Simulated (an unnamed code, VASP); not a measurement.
Two plane-wave programs on As

```
CELL_PARAMETERS angstrom
1.82500 -5.50000 0.00000
1.82500 5.50000 0.00000
0.00000 0.00000 4.47000
ATOMIC_POSITIONS crystal
As 0.39000 0.61000 0.56000
As 0.89000 0.11000 0.94000
As 0.61000 0.39000 0.44000
As 0.11000 0.89000 0.06000
```

Alike in both runs: functional HSE06; k mesh 6 × 6 × 4; occupations fermi-dirac, width 0.05 eV; no spin polarisation.

```csv
,VASP,unnamed code
version,VASP 6.6.1,unnamed code
potentials or method,"VASP PAW PBE potentials, release 64 (As)",unnamed-code PAW
plane-wave cutoff (eV),520,420
valence electrons in the cell,20,60
task,single point,band structure
```

```tsv
	VASP	unnamed code	unnamed code less VASP
gap on the k mesh at the Fermi level (eV)	0.08	0.09	+0.011
least direct gap on the mesh (eV)	0.08	0.09	+0.011
pressure (GPa)	0.1	0.3	+0.25
traceless stress, the component that is largest in VASP (GPa)	1.29	1.37	+0.088
rms of the force components (eV/Å)	0.237	0.228	-0.0088
```

Atom by atom the forces differ by 0.009 eV/Å (rms over components). The functional is the same, so the differences come from potentials, cutoffs and numerics. VASP's potentials hold 20 valence electrons a cell and the unnamed code's 60, so a difference there can come from the potentials and not from the codes.

Time and hardware:

- unnamed code: 164 s of wall time on 1 NVIDIA H100 GPU, with 2 threads of an AMD EPYC 7R13 (Zen 3).

Each time is that of a single run on a host shared with other jobs, which can slow it. A run may also have computed things that aren't shown. The unnamed code was a development build. These times show the scale of the cost.
